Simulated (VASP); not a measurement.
# Nb3C5 (Pm-3m) in VASP: notebook

The runs below take Nb3C5 through relaxation of cell and atoms, with PBE.

Program: VASP 6.6.1. These are calculated values, not measurements. Logs are shortened: lines on timing, memory, paths and dates and some standing lists are left out, and cuts for length are marked.

## 1. The cell of the first run

The structure is cubic, space group Pm-3m (No. 221). The conventional cell has a = 5.038 Å, b = 5.038 Å, c = 5.038 Å, α = 90.00°, β = 90.00°, γ = 90.00°. Nb (site symmetry 4/mmm) has 6 C at 2.52 Å within 3.3 Å. C (site symmetry 4/mmm) has 4 Nb at 2.52 Å and 2 C at 2.52 Å within 3.3 Å. C (site symmetry m-3m) has 6 Nb at 2.52 Å within 3.3 Å. Within 3.3 Å of C (site symmetry m-3m) lie 6 C at 2.52 Å.

The cell was generated, and may not be a known phase.

## 2. Relaxation of cell and atoms, PBE

INCAR

```
PREC = Accurate
ENCUT = 600
EDIFF = 1E-7
ISMEAR = 0
SIGMA = 0.2
LREAL = F
LASPH = T
NELM = 120
ALGO = Normal
ISIF = 3
LWAVE = F
LCHARG = F
GGA = PE
IBRION = 2
NSW = 36
EDIFFG = -0.08
GGA_COMPAT = F
NELMIN = 4
```

KPOINTS

```
Automatic mesh
0
Gamma
  3 3 3
```

POSCAR

```
Nb3C5
1.0
    5.0381848200      0.0000000000      0.0000000000
    0.0000000000      5.0381848200      0.0000000000
    0.0000000000      0.0000000000      5.0381848200
Nb C
3 5
Direct
    0.5000000000      0.0000000000      0.0000000000
    0.0000000000      0.5000000000      0.0000000000
    0.0000000000      0.0000000000      0.5000000000
    0.0000000000      0.5000000000      0.5000000000
    0.5000000000      0.0000000000      0.5000000000
    0.5000000000      0.5000000000      0.0000000000
    0.0000000000      0.0000000000      0.0000000000
    0.5000000000      0.5000000000      0.5000000000
```

Potentials or basis: VASP PAW PBE potentials, release 64 (Nb_sv, C).

Launch:

```
$ cat potpaw_PBE.64/Nb_sv/POTCAR potpaw_PBE.64/C/POTCAR > POTCAR
$ mpirun -np 1 vasp_std > vasp.out
```

OUTCAR:

```text
PREC = Accurate
   ENCUT = 600
   EDIFF = 1E-7
   ISMEAR = 0
   LREAL = F
   LASPH = T
   NELM = 120
   ISIF = 3
   GGA = PE
   IBRION = 2
   NSW = 36
   EDIFFG = -0.08
   NELMIN = 4

 ion  position               nearest neighbor table
   1  0.500  0.000  0.000-   5 2.52   6 2.52   7 2.52   5 2.52   6 2.52   7 2.52
   2  0.000  0.500  0.000-   4 2.52   6 2.52   7 2.52   4 2.52   7 2.52   6 2.52
   3  0.000  0.000  0.500-   4 2.52   5 2.52   7 2.52   7 2.52   4 2.52   5 2.52
   4  0.000  0.500  0.500-   2 2.52   3 2.52   2 2.52   3 2.52
   5  0.500  0.000  0.500-   1 2.52   3 2.52   1 2.52   3 2.52
   6  0.500  0.500  0.000-   1 2.52   2 2.52   1 2.52   2 2.52
   7  0.000  0.000  0.000-   1 2.52   2 2.52   3 2.52   3 2.52   2 2.52   1 2.52
   8  0.500  0.500  0.500-

  LATTYP: Found a simple cubic cell.
 ALAT       =     5.0381848200

  Lattice vectors:

 A1 = (   5.0381848200,   0.0000000000,   0.0000000000)
 A2 = (   0.0000000000,   5.0381848200,   0.0000000000)
 A3 = (   0.0000000000,   0.0000000000,   5.0381848200)

Analysis of symmetry for initial positions (statically):
=====================================================================
 Subroutine PRICEL returns:
 Original cell was already a primitive cell.

 Routine SETGRP: Setting up the symmetry group for a
 simple cubic supercell.

 Subroutine GETGRP returns: Found 48 space group operations
 (whereof 48 operations were pure point group operations)
 out of a pool of 48 trial point group operations.

The static configuration has the point symmetry O_h .

Analysis of symmetry for dynamics (positions and initial velocities):
=====================================================================
 Subroutine PRICEL returns:
 Original cell was already a primitive cell.

 Routine SETGRP: Setting up the symmetry group for a
 simple cubic supercell.

 Subroutine GETGRP returns: Found 48 space group operations
 (whereof 48 operations were pure point group operations)
 out of a pool of 48 trial point group operations.

The dynamic configuration has the point symmetry O_h .

 Subroutine INISYM returns: Found 48 space group operations
 (whereof 48 operations are pure point group operations),
 and found     1 'primitive' translations

----------------------------------------------------------------------------------------

                                     Primitive cell

  volume of cell :     127.8858

  direct lattice vectors                    reciprocal lattice vectors
     5.038184820  0.000000000  0.000000000     0.198484183  0.000000000  0.000000000
     0.000000000  5.038184820  0.000000000     0.000000000  0.198484183  0.000000000
     0.000000000  0.000000000  5.038184820     0.000000000  0.000000000  0.198484183

  length of vectors
     5.038184820  5.038184820  5.038184820     0.198484183  0.198484183  0.198484183

  position of ions in fractional coordinates (direct lattice)
     0.500000000  0.000000000  0.000000000
     0.000000000  0.500000000  0.000000000
     0.000000000  0.000000000  0.500000000
     0.000000000  0.500000000  0.500000000
     0.500000000  0.000000000  0.500000000
     0.500000000  0.500000000  0.000000000
     0.000000000  0.000000000  0.000000000
     0.500000000  0.500000000  0.500000000

  ion indices of the primitive-cell ions
   primitive index   ion index
                 1           1
                 2           2
                 3           3
                 4           4
                 5           5
                 6           6
                 7           7
                 8           8

----------------------------------------------------------------------------------------

 KPOINTS: Automatic mesh

Automatic generation of k-mesh.
 Grid dimensions read from file:
 generate k-points for:    3    3    3

 Generating k-lattice:

  Cartesian coordinates                     Fractional coordinates (reciprocal lattice)
     0.066161394  0.000000000  0.000000000     0.333333333  0.000000000  0.000000000
     0.000000000  0.066161394  0.000000000     0.000000000  0.333333333  0.000000000
     0.000000000  0.000000000  0.066161394     0.000000000  0.000000000  0.333333333

  Length of vectors
     0.066161394  0.066161394  0.066161394

  Shift w.r.t. Gamma in fractional coordinates (k-lattice)
     0.000000000  0.000000000  0.000000000

 Subroutine IBZKPT returns following result:
 ===========================================

 Found      4 irreducible k-points:

 Following reciprocal coordinates:
            Coordinates               Weight
  0.000000  0.000000  0.000000      1.000000
  0.333333  0.000000  0.000000      6.000000
  0.333333  0.333333  0.000000     12.000000
  0.333333  0.333333  0.333333      8.000000
   k-points           NKPTS =      4   k-points in BZ     NKDIM =      4   number of bands    NBANDS=     35
   number of dos      NEDOS =    301   number of ions     NIONS =      8
   total plane-waves  NPLWV =  64000
   dimension x,y,z NGX =    40 NGY =   40 NGZ =   40
   dimension x,y,z NGXF=    80 NGYF=   80 NGZF=   80
   ions per type =               3   5
   NGX,Y,Z   is equivalent  to a cutoff of  13.20, 13.20, 13.20 a.u.
   NGXF,Y,Z  is equivalent  to a cutoff of  26.40, 26.40, 26.40 a.u.
 SYSTEM =  unknown system
   PREC   = accura    normal or accurate (medium, high low for compatibility)
   ISTART =      0    job   : 0-new  1-cont  2-samecut
   ICHARG =      2    charge: 1-file 2-atom 10-const
   ISPIN  =      1    spin polarized calculation?
   LNONCOLLINEAR =      F non collinear calculations
   LSORBIT =      F    spin-orbit coupling
   LASPH  =      T    aspherical Exc in radial PAW
   ENCUT  =  600.0 eV  44.10 Ry    6.64 a.u.  10.06 10.06 10.06*2*pi/ulx,y,z
   NELM   =    120;   NELMIN=  4; NELMDL= -5     # of ELM steps
   EDIFF  = 0.1E-06   stopping-criterion for ELM
   LREAL  =      F    real-space projection
   EDIFFG = -.8E-01   stopping-criterion for IOM
   NSW    =     36    number of steps for IOM
   IBRION =      2    ionic relax: 0-MD 1-quasi-New 2-CG
   NFREE  =      1    steps in history (QN), initial steepest desc. (CG)
   ISIF   =      3    stress and relaxation
   ISYM   =      2    0-nonsym 1-usesym 2-fastsym
   POTIM  = 0.5000    time-step for ionic-motion
   TEBEG  =    0.0;   TEEND  =   0.0 temperature during run
   PSTRESS=    0.0 pullay stress
   NELECT =      59.0000    total number of electrons
   NUPDOWN=      -1.0000    fix difference up-down
   EMIN   =  10.00;   EMAX   =-10.00  energy-range for DOS
   EFERMI =   0.00;   METHOD = LEGACY
   ISMEAR =     0;   SIGMA  =   0.20  broadening in eV -4-tet -1-fermi 0-gaus
   EFERMI_NEDOS =   21; number of points for ismear=-14 and -15
   IALGO  =     38    algorithm
   IMIX   =      4    mixing-type and parameters
     AMIX     =   0.40;   BMIX     =  1.00
     AMIX_MAG =   1.60;   BMIX_MAG =  1.00
  volume/ion in A,a.u.               =      15.99       107.88
  Fermi-wavevector in a.u.,A,eV,Ry     =   1.264983  2.390472 21.771803  1.600182
  Thomas-Fermi vector in A             =   2.398260
   LORBIT       =      0    0 simple, 1 ext, 2 COOP (PROOUT), +10 PAW based schemes
   GGA     = PE    functional components
   LHFCALC =     F    Hartree Fock is set to
   AEXX    =    0.0000 exact exchange contribution
   IVDW    =     0    specifies the selected vdW correction
   LEPSILON=     F    determine dielectric tensor
   LRPA    =     F    only Hartree local field effects (RPA)
 conjugate gradient relaxation of ions
 non-spin polarized calculation
 Gauss-broadening in eV      SIGMA  =   0.20
  energy-cutoff  :      600.00
  volume of cell :      127.89
 maximum number of plane-waves:      4337
   NGX = 21   NGY = 21   NGZ = 21

--------------------------------------- Ionic step        1  -------------------------------------------

 number of electron      59.0000001 magnetization

 Free energy of the ion-electron system (eV)
  ---------------------------------------------------
  ext. energy  EPLUGINS =         0.00000000
  ---------------------------------------------------
  free energy    TOTEN  =       -63.25309824 eV

  energy without entropy =      -63.18041916  energy(sigma->0) =      -63.21675870

 E-fermi :   5.9172     XC(G=0): -10.7500

 val. band max:        5.8486337999   @ k =   0.3333   0.0000   0.0000
 cond. band min:       6.0164992438   @ k =   0.3333   0.3333   0.0000
 fundamental gap:      0.1678654439
 Fermi energy:         5.9172193148

 k-point     1 :       0.0000    0.0000    0.0000
  band No.  band energies     occupation
      1     -50.5893      2.00000
      2     -50.5710      2.00000
      3     -50.5710      2.00000
      4     -26.5760      2.00000
      5     -26.5760      2.00000
      6     -26.5760      2.00000
[... 27 lines left out ...]
     34       6.2176      0.03367
     35       6.2176      0.03366
[... 260 lines left out ...]
 POSITION                                       TOTAL-FORCE (eV/Angst)
 -----------------------------------------------------------------------------------
      2.21904     -0.00000     -0.00000         0.000000     -0.000000     -0.000000
     -0.00000      2.21904     -0.00000        -0.000000     -0.000000     -0.000000
      0.00000      0.00000      2.21904         0.000000     -0.000000     -0.000000
      0.00000      2.21904      2.21904        -0.000000     -0.000000     -0.000000
      2.21904      0.00000      2.21904         0.000000      0.000000     -0.000000
      2.21904      2.21904     -0.00000         0.000000     -0.000000     -0.000000
      0.00000      0.00000      0.00000         0.000000     -0.000000     -0.000000
      2.21904      2.21904      2.21904        -0.000000     -0.000000      0.000000
 -----------------------------------------------------------------------------------
    total drift:                                0.000000      0.000000     -0.000000

  FREE ENERGIE OF THE ION-ELECTRON SYSTEM (eV)
  ---------------------------------------------------
  free  energy   TOTEN  =       -71.5203210324 eV

  energy  without entropy=      -71.4868630055  energy(sigma->0) =      -71.50359202

--------------------------------------- Ionic step        5  -------------------------------------------

 number of electron      59.0000003 magnetization

 Free energy of the ion-electron system (eV)
  ---------------------------------------------------
  ext. energy  EPLUGINS =         0.00000000
  ---------------------------------------------------
  free energy    TOTEN  =       -71.52691640 eV

  energy without entropy =      -71.49433451  energy(sigma->0) =      -71.51062546

 E-fermi :  10.6319     XC(G=0): -12.6427

 val. band max:       10.3365287924   @ k =   0.3333   0.0000   0.0000
 cond. band min:      10.7724581438   @ k =   0.0000   0.0000   0.0000
 fundamental gap:      0.4359293514
 Fermi energy:        10.6318697019

 k-point     1 :       0.0000    0.0000    0.0000
  band No.  band energies     occupation
      1     -45.2456      2.00000
      2     -45.1256      2.00000
      3     -45.1256      2.00000
      4     -21.6144      2.00000
      5     -21.6144      2.00000
      6     -21.6144      2.00000
[... 27 lines left out ...]
     34      10.8967      0.06108
     35      10.8967      0.06108
[... 125 lines left out ...]
 VOLUME and BASIS-vectors are now :
 -----------------------------------------------------------------------------
  energy-cutoff  :      600.00
  volume of cell :       86.57
      direct lattice vectors                 reciprocal lattice vectors
     4.423773313 -0.000000000 -0.000000000     0.226051366  0.000000000 -0.000000000
    -0.000000000  4.423773313 -0.000000000     0.000000000  0.226051366 -0.000000000
     0.000000000  0.000000000  4.423773313     0.000000000  0.000000000  0.226051366

 POSITION                                       TOTAL-FORCE (eV/Angst)
 -----------------------------------------------------------------------------------
      2.21189     -0.00000     -0.00000         0.000000      0.000000      0.000000
     -0.00000      2.21189     -0.00000         0.000000      0.000000      0.000000
      0.00000      0.00000      2.21189        -0.000000     -0.000000      0.000000
      0.00000      2.21189      2.21189        -0.000000     -0.000000      0.000000
      2.21189      0.00000      2.21189         0.000000     -0.000000      0.000000
      2.21189      2.21189     -0.00000         0.000000     -0.000000      0.000000
      0.00000      0.00000      0.00000         0.000000      0.000000      0.000000
      2.21189      2.21189      2.21189        -0.000000     -0.000000     -0.000000
 -----------------------------------------------------------------------------------
    total drift:                                0.000000      0.000000     -0.000000

  FREE ENERGIE OF THE ION-ELECTRON SYSTEM (eV)
  ---------------------------------------------------
  free  energy   TOTEN  =       -71.5269164007 eV

  energy  without entropy=      -71.4943345096  energy(sigma->0) =      -71.51062546

 reached required accuracy - stopping structural energy minimisation
```

It took 4.7 min on 1 thread of Intel Xeon 8481C, shared host; peak memory 0.26 GiB.

Results:

```
Free energy                           : -71.5269 eV
Relaxed volume                        : 10.82 Å³/atom
Relaxed cell                          : a = 4.424 Å, b = 4.424 Å, c = 4.424 Å, α = 90.00°, β = 90.00°, γ = 90.00°
Space group after relaxing (to 0.1 Å) : Pm-3m (No. 221)
Energy gained by relaxing             : 1034.2 meV/atom
Ionic steps                           : 5
Pressure after relaxing               : 0.0 GPa
Band gap on the k mesh                : zero (an odd number of electrons rules out a gap without spin polarisation)
```

The path:
| step | energy change (eV) | largest force (eV/Å) | pressure (GPa) | volume (Å³) |
| --- | --- | --- | --- | --- |
| 1 | 0.0000 | 0.0000 | -45.14 | 127.89 |
| 2 | 2.7175 | 0.0000 | 185.25 | 61.33 |
| 3 | -8.2164 | 0.0000 | -7.20 | 89.08 |
| 4 | -8.2672 | 0.0000 | -2.52 | 87.42 |
| 5 | -8.2738 | 0.0000 | 0.04 | 86.57 |

Final structure:
```
Nb C
1.0
     4.42377    0.00000    0.00000
     0.00000    4.42377    0.00000
     0.00000    0.00000    4.42377
Nb C
3 5
Direct
  0.50000 0.00000 0.00000
  0.00000 0.50000 0.00000
  0.00000 0.00000 0.50000
  0.00000 0.50000 0.50000
  0.50000 0.00000 0.50000
  0.50000 0.50000 0.00000
  0.00000 0.00000 0.00000
  0.50000 0.50000 0.50000
```

Caveat: the k points lie up to 0.47 Å⁻¹ apart in the final cell, too coarse for converged energies and pressures of a metal; the volume moved by over 15 % at a fixed basis, so the end points are rough; the highest band is partly filled, so the run has too few bands; an odd number of electrons without spin polarisation forces a metal; a magnetic or distorted state may lie lower.

(Continued in part 2 of 2.)

The gap in the log of VASP goes by the Fermi energy; the results here count the filled bands.